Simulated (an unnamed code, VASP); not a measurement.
# Two plane-wave programs on Zr5N

INCAR

```
PREC     = Accurate       # precision mode
ENCUT    = 600            # plane-wave cutoff, eV
EDIFF    = 1E-6           # SCF threshold, eV
ISMEAR   = 0              # smearing method
SIGMA    = 0.1            # smearing width, eV
LREAL    = False          # projectors in reciprocal space
LASPH    = True           # aspherical terms in the spheres
NELM     = 80             # most SCF steps
ALGO     = Normal         # electronic algorithm
ISIF     = 3              # what is computed and relaxed
LWAVE    = False          # write WAVECAR
LCHARG   = False          # write CHGCAR
GGA      = PE             # functional
IBRION   = 2              # ionic algorithm
NSW      = 90             # ionic steps
EDIFFG   = -0.04          # ionic threshold
```

File KPOINTS:

```
Automatic mesh
0
Gamma
  4 4 4
```

The input POSCAR:

```
Zr5N
1.0
    0.0000000000      3.6265983200      3.6265983200
    3.6265983200      0.0000000000      3.6265983200
    3.6265983200      3.6265983200      0.0000000000
Zr N
5 1
Direct
    0.6247520300      0.1257439000      0.6247520300
    0.2500000000      0.2500000000      0.2500000000
    0.1257439000      0.6247520300      0.6247520300
    0.6247520300      0.6247520300      0.6247520300
    0.6247520300      0.6247520300      0.1257439000
    0.0000000000      0.0000000000      0.0000000000
```

Input for the unnamed code:

```yaml
crystal:
  lattice:
    - [0.0, 3.62659832, 3.62659832]
    - [3.62659832, 0.0, 3.62659832]
    - [3.62659832, 3.62659832, 0.0]
  atoms:
    - { symbol: Zr, position: [0.62475203, 0.1257439, 0.62475203] }
    - { symbol: Zr, position: [0.25, 0.25, 0.25] }
    - { symbol: Zr, position: [0.1257439, 0.62475203, 0.62475203] }
    - { symbol: Zr, position: [0.62475203, 0.62475203, 0.62475203] }
    - { symbol: Zr, position: [0.62475203, 0.62475203, 0.1257439] }
    - { symbol: "N", position: [0.0, 0.0, 0.0] }
basis:
  ecutwfc: 420
kpoints:
  mp_grid: { grid: [4, 4, 4] }
hamiltonian:
  xc: pbe
scf:
  occupations: { method: gaussian, width: 0.1 }
  lower_state_search: "off"
output:
  forces: true
  stress: true
  eigenvalues: true
relax:
  adjacent_minimum: "off"
  f_tol: 0.04
  max_steps: 70
  cell: { stress_tol: 0.4 }
```

Change from the starting cell: species swapped into the Be5Au type (F-43m, No. 216).

Alike in both runs: task relaxation of cell and atoms; functional PBE; k mesh 4 × 4 × 4; occupations gaussian, width 0.1 eV; no spin polarisation.

|  | VASP | unnamed code |
| --- | --- | --- |
| version | VASP 6.6.1 | unnamed code |
| potentials or method | VASP PAW PBE potentials, release 64 (Zr_sv, N) | scalar-relativistic, plane waves, PAW |
| plane-wave cutoff (eV) | 600 | 420 |
| valence electrons in the cell | 65 | 65 |

|  | VASP | unnamed code | unnamed code less VASP |
| --- | --- | --- | --- |
| gap on the k mesh at the Fermi level, each at its own relaxed structure (eV) | none | none | - |
| relaxed volume (Å³/atom) | 21.88 | 21.80 | -0.075 |
| relaxed length of the cell vector where the two differ most in proportion (Å) | 5.704 | 5.698 | -0.0065 |

A gap of «none» marks a metal or a gap that the smearing closes.

The k mesh is coarse, so the values compare programs but aren't converged. Noted on VASP's run: the volume moved by over 15 %.

Cost of the runs:

- unnamed code: 22 s of wall time on 1 thread of an Intel Xeon Platinum 8375C (Ice Lake), started by `dft run input.yaml --threads 1 --pin off --max-ram 2560MiB --backend cpu --events-out ev --progress --plain --runs-dir out`.

Each time is that of a single run on a host shared with other jobs, which can slow it. The unnamed code's time covers its whole relaxation, of 8 steps. The unnamed code was a development build.
